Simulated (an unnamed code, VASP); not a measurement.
Ge: VASP beside the unnamed code

```xyz
2
Lattice="3.7680 0.0000 0.0000 -1.8840 3.2632 0.0000 0.0000 0.0000 28.0000" Properties=species:S:1:pos:R:3 pbc="T T T"
Ge    0.0000    2.1755   14.1430
Ge    1.8840    1.0877   13.8570
```

Alike in both runs: task single point; functional LDA; k mesh 12 × 12 × 1; occupations gaussian, width 0.1 eV; no spin polarisation.

```csv
,VASP,unnamed code
version,VASP 6.6.1,unnamed code
potentials or method,"VASP PAW LDA potentials, release 64 (Ge_d), cutoff 520 eV","scalar-relativistic, plane waves, PAW"
valence electrons in the cell,28,28
```

```csv
,VASP,unnamed code,unnamed code less VASP
gap on the k mesh at the Fermi level (eV),none,none,-
rms of the force components (eV/Å),0.446,0.445,-0.0005
```

LDA's correlation is that of Perdew and Zunger in VASP and of Perdew and Wang (1992) in the unnamed code. Atom by atom the forces differ by 0.001 eV/Å (rms over components). A gap of «none» marks a metal or a gap that the smearing closes.

Cost of the runs:

|  | VASP | unnamed code |
| --- | --- | --- |
| wall time | not given | 5.6 s |
| run on | 1 core | 1 thread |
| processor | AMD EPYC 7R43 (Zen 3) | Arm Neoverse V2 |
| launch command | `mpirun -np 1 vasp_std > vasp.out` | `dft run input.yaml --threads 1 --pin off --max-ram 3072MiB --backend cpu --events-out ev --progress --plain --runs-dir out` |

Each run was timed once on a shared host, so it is rough. A run may also have computed things that aren't shown. The unnamed code was a development build. These times show the scale of the cost.
